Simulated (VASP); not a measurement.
Runs of VASP 6.6.1 on Ti. The structure is that of space group P6_3/mmc (No. 194), or close to it. The cells are those of the table. 

```csv
cell,further INCAR settings,gap on the mesh (eV),pressure (GPa)
"a = 2.982, b = 2.982, c = 4.343 Å, angles 90.0, 90.0, 120.0°, 2 atoms",ALGO = Fast; EDIFF = 1e-07; NBANDS = 19,none,(a)
"a = 2.854, b = 2.854, c = 4.743 Å, angles 90.0, 90.0, 120.0°, 2 atoms",ALGO = Fast; EDIFF = 1e-06; NBANDS = 19,none,-0.4
"a = 2.810, b = 2.810, c = 4.892 Å, angles 90.0, 90.0, 120.0°, 2 atoms",ALGO = Fast; EDIFF = 1e-06; NBANDS = 19,none,-0.3
"a = 2.940, b = 2.940, c = 4.468 Å, angles 90.0, 90.0, 120.0°, 2 atoms",ALGO = Fast; EDIFF = 1e-06; NBANDS = 19,none,-0.4
"a = 2.729, b = 2.729, c = 5.184 Å, angles 90.0, 90.0, 120.0°, 2 atoms",ALGO = Fast; EDIFF = 1e-06; NBANDS = 19,none,-0.6
"a = 3.062, b = 3.062, c = 4.120 Å, angles 90.0, 90.0, 120.0°, 2 atoms",ALGO = Fast; EDIFF = 1e-06; NBANDS = 19,none,0.6
```

Alike in all rows: task single point; level PBEsol; potentials or basis VASP PAW PBE potentials, release 64 (Ti_sv); no spin polarisation; k mesh 24 × 24 × 14; cutoff (eV) 520; smearing gaussian 0.15 eV.

Problem. Estimate the missing entries.

Solution. (a) 0.1.

Caveats: the PAW data sets were made with another functional, which shifts forces and pressure a little; the stress differs along the axes, from -3 to 6 GPa (at least some runs); the stress differs along the axes, from -4 to 1 GPa (at least some runs); the stress differs along the axes, from -7 to 3 GPa (at least some runs); the stress differs along the axes, from -10 to 4 GPa (at least some runs); the stress differs along the axes, from -4 to 10 GPa (at least some runs).

A gap of «none» marks levels without a gap at the run's occupations.

Time and hardware: 6 timed runs behind this (PBEsol single point; inputs of 2 atoms) needed 8.6 to 12 min of wall time each (median 11 min), on one MPI rank of Intel Xeon Platinum 8375C (Ice Lake). Launch command: `mpirun -np 1 vasp_std > vasp.out`. The hosts were shared, so the times are rough.
